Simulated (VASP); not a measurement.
A run of VASP 6.6.1 is set up as follows.

File POSCAR:

```
TeMoO
1.0
    3.2287902937      0.0000000000      0.0000000000
   -1.6143951469      2.7962144178      0.0000000000
    0.0000000000      0.0000000000     29.9731591336
Mo O Te
1 1 1
Direct
    0.0000000000      0.0000000000      0.3125316802
    0.3333333333      0.6666666667      0.3426671695
    0.6666666667      0.3333333333      0.2456070974
```

File INCAR.step1:

```
SYSTEM = TeMoO
PREC     = Accurate       ! precision mode
ENCUT    = 580            ! plane-wave cutoff, eV
ISMEAR   = -1             ! smearing method
SIGMA    = 0.02           ! smearing width, eV
LREAL    = .False.        ! projectors in reciprocal space
LASPH    = .True.         ! aspherical terms in the spheres
NELM     = 120            ! most SCF steps
LDIPOL   = .True.       
IDIPOL   = 3            
DIPOL    = 0.5 0.5 0.300
NBANDS   = 20             ! bands
GGA      = PE             ! functional
ALGO     = Normal         ! electronic algorithm
EDIFF    = 1E-5           ! SCF threshold, eV
LWAVE    = .True.         ! write WAVECAR
LCHARG   = .False.        ! write CHGCAR
GGA_COMPAT= .False.      
NELMDL   = -8
```

Contents of INCAR.step2:

```
SYSTEM = TeMoO
PREC     = Accurate       ! precision mode
ENCUT    = 580            ! plane-wave cutoff, eV
EDIFF    = 1E-6           ! SCF threshold, eV
ISMEAR   = -1             ! smearing method
SIGMA    = 0.02           ! smearing width, eV
LREAL    = .False.        ! projectors in reciprocal space
LASPH    = .True.         ! aspherical terms in the spheres
NELM     = 120            ! most SCF steps
ALGO     = Normal         ! electronic algorithm
ISIF     = 2              ! what is computed and relaxed
LWAVE    = .False.        ! write WAVECAR
LCHARG   = .False.        ! write CHGCAR
LDIPOL   = .True.       
IDIPOL   = 3            
DIPOL    = 0.5 0.5 0.300
METAGGA  = R2SCAN         ! meta-GGA
LMIXTAU  = .True.       
NBANDS   = 20             ! bands
ISTART   = 1            
GGA_COMPAT= .False.
```

The input KPOINTS:

```
Automatic mesh
0
Gamma
  6 6 1
  0 0 0
```

Potentials or basis: VASP PAW PBE potentials, release 64 (Mo_sv, O, Te).

Launch:

```bash
$ cat potpaw_PBE.64/Mo_sv/POTCAR potpaw_PBE.64/O/POTCAR potpaw_PBE.64/Te/POTCAR > POTCAR
$ cp INCAR.step1 INCAR
$ mpirun -np 1 vasp_std > vasp.out
$ cp INCAR.step2 INCAR
$ mpirun -np 1 vasp_std > vasp.out
```

Q: Predict the largest force.

A: 0.195 eV/Å.

Q: What does it give for the band gap on the k mesh?

A: Zero (bands 13 and 14 overlap by 0.20 eV).

Forces on the atoms (eV/Å):
```
Mo   0.000  0.000  0.195
O    0.000  0.000 -0.053
Te   0.000  0.000 -0.142
```

Caveat: the k points lie up to 0.37 Å⁻¹ apart; the PAW data sets were made with another functional, which shifts forces and pressure a little; spin-orbit coupling is left out, which moves the levels of the heavy elements.

Timing: the r2SCAN single point behind this (3 atoms in its input) took 4.8 min of wall time on one MPI rank of Intel Xeon 8481C. The host was shared with other jobs.
